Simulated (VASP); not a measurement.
# TaCl3F (P6_3/mmc) in VASP: further runs

The runs below take TaCl3F through single point, with PBE.

All numbers are computed with VASP 6.6.1; they aren't measurements. Logs are shortened: lines on timing, memory, paths and dates and some standing lists are left out, and cuts for length are marked.

### 1 The cell of the first run

The structure is hexagonal, space group P6_3/mmc (No. 194). The conventional cell has a = 4.328 Å, b = 4.328 Å, c = 14.170 Å, α = 90.00°, β = 90.00°, γ = 120.00°. Ta (site symmetry -6m2) has 5 Cl at 2.24 to 2.50 Å within 3.0 Å. Cl (site symmetry -6m2) has 3 Ta at 2.50 Å and 6 Cl at 3.35 Å within 3.4 Å. Within 3.0 Å of Cl (site symmetry 3m) lie 1 Ta at 2.24 Å and 3 F at 2.82 Å. Within 3.7 Å of F (site symmetry -3m) lie 8 Cl at 2.82 to 3.54 Å.

The cell was built from a structure type or drawn by symmetry, and may not be a known phase.

### 2 Single point, PBE

INCAR reads:

```
PREC = Accurate ; ENCUT = 600
EDIFF = 1E-6 ; ISMEAR = 0
SIGMA = 0.15 ; LREAL = False
LASPH = True ; NELM = 120
ALGO = Normal ; ISIF = 2
LWAVE = False ; LCHARG = False
GGA = PE ; NBANDS = 50
GGA_COMPAT = False
```

KPOINTS reads:

```
regular mesh
0
Gamma
  3 3 1
```

POSCAR reads:

```
TaCl3F
1.0
    4.3280343175     -0.0000000030      0.0000000000
   -2.1640171561      3.7481876690      0.0000000000
    0.0000000000      0.0000000000     14.1703922119
Ta Cl F
2 6 2
Direct
    0.3333333333      0.6666666667      0.7500000000
    0.6666666667      0.3333333333      0.2500000000
    0.0000000000      0.0000000000      0.7500000000
    0.0000000000      0.0000000000      0.2500000000
    0.6666666667      0.3333333333      0.4077862951
    0.3333333333      0.6666666667      0.9077862951
    0.6666666667      0.3333333333      0.0922137049
    0.3333333333      0.6666666667      0.5922137049
    0.0000000000      0.0000000000      0.5000000000
    0.0000000000      0.0000000000      0.0000000000
```

Potentials or basis: VASP PAW PBE potentials, release 64 (Ta_pv, Cl, F).

Started as:

```console
$ cat potpaw_PBE.64/Ta_pv/POTCAR potpaw_PBE.64/Cl/POTCAR potpaw_PBE.64/F/POTCAR > POTCAR
$ mpirun -np 1 vasp_std > vasp.out
```

OUTCAR:

```text
PREC = Accurate
   ENCUT = 600
   EDIFF = 1E-6
   ISMEAR = 0
   LREAL = False
   LASPH = True
   NELM = 120
   ISIF = 2
   GGA = PE

 ion  position               nearest neighbor table
   1  0.333  0.667  0.750-   6 2.24   8 2.24   3 2.50   3 2.50   3 2.50
   2  0.667  0.333  0.250-   5 2.24   7 2.24   4 2.50   4 2.50   4 2.50
   3  0.000  0.000  0.750-   1 2.50   1 2.50   1 2.50
   4  0.000  0.000  0.250-   2 2.50   2 2.50   2 2.50
   5  0.667  0.333  0.408-   2 2.24
   6  0.333  0.667  0.908-   1 2.24
   7  0.667  0.333  0.092-   2 2.24
   8  0.333  0.667  0.592-   1 2.24
   9  0.000  0.000  0.500-
  10  0.000  0.000  0.000-

  LATTYP: Found a hexagonal cell.
 ALAT       =     4.3280343175
 C/A-ratio  =     3.2740942359

  Lattice vectors:

 A1 = (   4.3280343175,  -0.0000000030,   0.0000000000)
 A2 = (  -2.1640171561,   3.7481876690,   0.0000000000)
 A3 = (   0.0000000000,   0.0000000000,  14.1703922119)

Analysis of symmetry for initial positions (statically):
=====================================================================
 Subroutine PRICEL returns:
 Original cell was already a primitive cell.

 Routine SETGRP: Setting up the symmetry group for a
 hexagonal supercell.

 Subroutine GETGRP returns: Found 24 space group operations
 (whereof 12 operations were pure point group operations)
 out of a pool of 24 trial point group operations.

The static configuration has the point symmetry D_3d.
 The point group associated with its full space group is D_6h.

Analysis of symmetry for dynamics (positions and initial velocities):
=====================================================================
 Subroutine PRICEL returns:
 Original cell was already a primitive cell.

 Routine SETGRP: Setting up the symmetry group for a
 hexagonal supercell.

 Subroutine GETGRP returns: Found 24 space group operations
 (whereof 12 operations were pure point group operations)
 out of a pool of 24 trial point group operations.

The dynamic configuration has the point symmetry D_3d.
 The point group associated with its full space group is D_6h.

 Subroutine INISYM returns: Found 24 space group operations
 (whereof 12 operations are pure point group operations),
 and found     1 'primitive' translations

[... 87 lines left out ...]
   NELM   =    120;   NELMIN=  2; NELMDL= -5     # of ELM steps
   EDIFF  = 0.1E-05   stopping-criterion for ELM
   LREAL  =      F    real-space projection
[... 7 lines left out ...]
   TEBEG  =    0.0;   TEEND  =   0.0 temperature during run
   PSTRESS=    0.0 pullay stress
   NELECT =      78.0000    total number of electrons
   NUPDOWN=      -1.0000    fix difference up-down
   EMIN   =  10.00;   EMAX   =-10.00  energy-range for DOS
   EFERMI =   0.00;   METHOD = LEGACY
   ISMEAR =     0;   SIGMA  =   0.15  broadening in eV -4-tet -1-fermi 0-gaus
   EFERMI_NEDOS =   21; number of points for ismear=-14 and -15
   IALGO  =     38    algorithm
   IMIX   =      4    mixing-type and parameters
     AMIX     =   0.40;   BMIX     =  1.00
     AMIX_MAG =   1.60;   BMIX_MAG =  1.00
  volume/ion in A,a.u.               =      22.99       155.13
  Fermi-wavevector in a.u.,A,eV,Ry     =   1.141848  2.157780 17.739514  1.303817
  Thomas-Fermi vector in A             =   2.278548
   LORBIT       =      0    0 simple, 1 ext, 2 COOP (PROOUT), +10 PAW based schemes
   GGA     = PE    functional components
   LHFCALC =     F    Hartree Fock is set to
   AEXX    =    0.0000 exact exchange contribution
   IVDW    =     0    specifies the selected vdW correction
   LEPSILON=     F    determine dielectric tensor
   LRPA    =     F    only Hartree local field effects (RPA)
 non-spin polarized calculation
 Gauss-broadening in eV      SIGMA  =   0.15
  energy-cutoff  :      600.00
  volume of cell :      229.88
 maximum number of plane-waves:      7695
 NGX is ok and might be reduce to    36
   NGX = 17   NGY = 17   NGZ = 57

 number of electron      77.9999992 magnetization

 Free energy of the ion-electron system (eV)
  ---------------------------------------------------
  ext. energy  EPLUGINS =         0.00000000
  ---------------------------------------------------
  free energy    TOTEN  =       -44.51884333 eV

  energy without entropy =      -44.39083411  energy(sigma->0) =      -44.45483872

 E-fermi :   1.5707     XC(G=0):  -8.7553

 val. band max:        1.5696071027   @ k =   0.0000   0.0000   0.0000
 cond. band min:       1.5791991942   @ k =   0.3333   0.0000   0.0000
 fundamental gap:      0.0095920915
 Fermi energy:         1.5706598256

 k-point     1 :       0.0000    0.0000    0.0000
  band No.  band energies     occupation
      1     -34.4493      2.00000
      2     -34.4493      2.00000
      3     -34.4492      2.00000
      4     -34.4492      2.00000
      5     -34.3186      2.00000
      6     -34.3186      2.00000
[... 148 lines left out ...]
     49       8.8432      0.00000
     50       8.8436      0.00000

------------------------ aborting loop because EDIFF is reached ----------------------------------------

  FORCE on cell =-STRESS in cart. coord.  units (eV):
  Direction    XX          YY          ZZ          XY          YZ          ZX
  --------------------------------------------------------------------------------------
  -------------------------------------------------------------------------------------
  Total        0.5127127      0.5127127     -0.5162686      0.0000000     -0.0000000      0.0000000
  in kB        3.5734749      3.5734749     -3.5982585      0.0000000     -0.0000000      0.0000000
  external PRESSURE =       1.1828971 kB  Pullay stress =       0.0000000 kB

 VOLUME and BASIS-vectors are now :
 -----------------------------------------------------------------------------
  energy-cutoff  :      600.00
  volume of cell :      229.88
      direct lattice vectors                 reciprocal lattice vectors
     4.328034318 -0.000000003  0.000000000     0.231051772  0.133397803  0.000000000
    -2.164017156  3.748187669  0.000000000     0.000000000  0.266795606  0.000000000
     0.000000000  0.000000000 14.170392212     0.000000000  0.000000000  0.070569677

 POSITION                                       TOTAL-FORCE (eV/Angst)
 -----------------------------------------------------------------------------------
      0.00000      2.49879     10.62779         0.000000      0.000000     -0.000000
      2.16402      1.24940      3.54260        -0.000000      0.000000     -0.000000
      0.00000      0.00000     10.62779         0.000000      0.000000     -0.000000
      0.00000      0.00000      3.54260        -0.000000     -0.000000     -0.000000
      2.16402      1.24940      5.77849         0.000000      0.000000     -0.059210
      0.00000      2.49879     12.86369        -0.000000     -0.000000     -0.059210
      2.16402      1.24940      1.30670         0.000000      0.000000      0.059210
      0.00000      2.49879      8.39190        -0.000000     -0.000000      0.059210
      0.00000      0.00000      7.08520         0.000000      0.000000     -0.000000
      0.00000      0.00000      0.00000        -0.000000      0.000000     -0.000000
 -----------------------------------------------------------------------------------
    total drift:                               -0.000000      0.000000     -0.000000

  FREE ENERGIE OF THE ION-ELECTRON SYSTEM (eV)
  ---------------------------------------------------
  free  energy   TOTEN  =       -44.5188433327 eV

  energy  without entropy=      -44.3908341052  energy(sigma->0) =      -44.45483872
```

stdout:

```text
POSCAR found type information on POSCAR TaClF
 POSCAR found :  3 types and      10 ions
 scaLAPACK will be used
 LDA part: xc-table for (Slater+PW92), standard interpolation
 POSCAR, INCAR and KPOINTS ok, starting setup
 FFT: planning ... GRIDC
 FFT: planning ... GRID_SOFT
 FFT: planning ... GRID
 WAVECAR not read
 entering main loop
```

Wall time 54 s (1 thread of AMD EPYC 9R45 (Zen 5), shared host); peak memory 0.38 GiB.

Results:

```yaml
Free_energy: -44.5188 eV
Pressure: 0.1 GPa
Largest_force: 0.059 eV/Å
Band_gap_on_the_k_mesh: zero (bands 39 and 40 overlap by 0.22 eV)
```

Forces in eV/Å, atoms in the order of the input:
```
Ta   0.000  0.000  0.000
Ta   0.000  0.000  0.000
Cl   0.000  0.000  0.000
Cl   0.000  0.000  0.000
Cl   0.000  0.000 -0.059
Cl   0.000  0.000 -0.059
Cl   0.000  0.000  0.059
Cl   0.000  0.000  0.059
F    0.000  0.000  0.000
F    0.000  0.000  0.000
```

Levels at points of the mesh, in eV from the Fermi level:
```tsv
k point	band 36	band 37	band 38	band 39	band 40	band 41	band 42	band 43
(0.00, 0.00, 0.00)	-0.60	-0.42	-0.42	0.00	0.01	1.34	1.34	1.67
```

Caveat: the k points lie up to 0.56 Å⁻¹ apart; spin-orbit coupling is left out, which moves the levels of the heavy elements.

### 3 Single point, PBE

This run uses another cell than the first one, of 22.39 Å³/atom.

INCAR reads:

```
ALGO     = Normal         # electronic algorithm
EDIFF    = 1E-6           # SCF threshold, eV
ENCUT    = 600            # plane-wave cutoff, eV
GGA      = PE             # functional
GGA_COMPAT= F            
ISIF     = 2              # what is computed and relaxed
ISMEAR   = 0              # smearing method
LASPH    = T              # aspherical terms in the spheres
LCHARG   = F              # write CHGCAR
LREAL    = F              # projectors in reciprocal space
LWAVE    = F              # write WAVECAR
NBANDS   = 50             # bands
NELM     = 120            # most SCF steps
PREC     = Accurate       # precision mode
SIGMA    = 0.15           # smearing width, eV
```

KPOINTS reads:

```
k-points
0
Gamma
  2 2 2
```

POSCAR reads:

```
TaCl3F
1.0
    6.6740836335      0.0000000000      0.0000000000
   -3.3370418168      5.7799259736      0.0000000000
    0.0000000000      0.0000000000      5.8036288825
Ta Cl F
2 6 2
Direct
    0.0000000000      0.0000000000      0.0000000000
    0.0000000000      0.0000000000      0.5000000000
    0.1679961149      0.3359922298      0.2500000000
    0.8320038851      0.1679961149      0.7500000000
    0.6640077702      0.8320038851      0.2500000000
    0.8320038851      0.6640077702      0.7500000000
    0.1679961149      0.8320038851      0.2500000000
    0.3359922298      0.1679961149      0.7500000000
    0.3333333333      0.6666666667      0.7500000000
    0.6666666667      0.3333333333      0.2500000000
```

Potentials or basis: VASP PAW PBE potentials, release 64 (Ta_pv, Cl, F).

Started as:

```console
$ cat potpaw_PBE.64/Ta_pv/POTCAR potpaw_PBE.64/Cl/POTCAR potpaw_PBE.64/F/POTCAR > POTCAR
$ mpirun -np 1 vasp_std > vasp.out
```

Run time: 64 s. Hardware: 1 thread of AMD EPYC 9R45 (Zen 5), shared host; peak memory 0.33 GiB.

It converged, with:

| Property | Result |
| --- | --- |
| Free energy | -48.4251 eV |
| Pressure | 0.0 GPa |
| Largest force | 0.031 eV/Å |
| Band gap on the k mesh | zero (bands 39 and 40 overlap by 0.16 eV) |

Forces in eV/Å, atoms in the order of the input:
```
Ta   0.000  0.000  0.000
Ta   0.000  0.000  0.000
Cl   0.000  0.031  0.000
Cl  -0.026  0.015  0.000
Cl  -0.026 -0.015  0.000
Cl   0.000 -0.031  0.000
Cl   0.026 -0.015  0.000
Cl   0.026  0.015  0.000
F    0.000  0.000  0.000
F    0.000  0.000  0.000
```

Stress tensor (GPa, compression positive):
```
 0.04  0.00  0.00
 0.00  0.04  0.00
 0.00  0.00 -0.03
```

Levels at points of the mesh, in eV from the Fermi level:
```
           k point  band 36  band 37  band 38  band 39  band 40  band 41  band 42  band 43
(0.00, 0.00, 0.00)    -0.44    -0.37    -0.28    -0.28     0.30     0.30     0.40     0.40
(0.50, 0.00, 0.00)    -0.46    -0.36    -0.36    -0.32     0.34     0.41     0.41     0.68
(0.00, 0.00, 0.50)    -0.37    -0.37    -0.37    -0.12    -0.12     0.25     0.25     0.25
(0.50, 0.00, 0.50)    -0.43    -0.36    -0.36     0.04     0.04     0.33     0.33     0.44
```

Caveat: the k points lie up to 0.54 Å⁻¹ apart; spin-orbit coupling is left out, which moves the levels of the heavy elements.
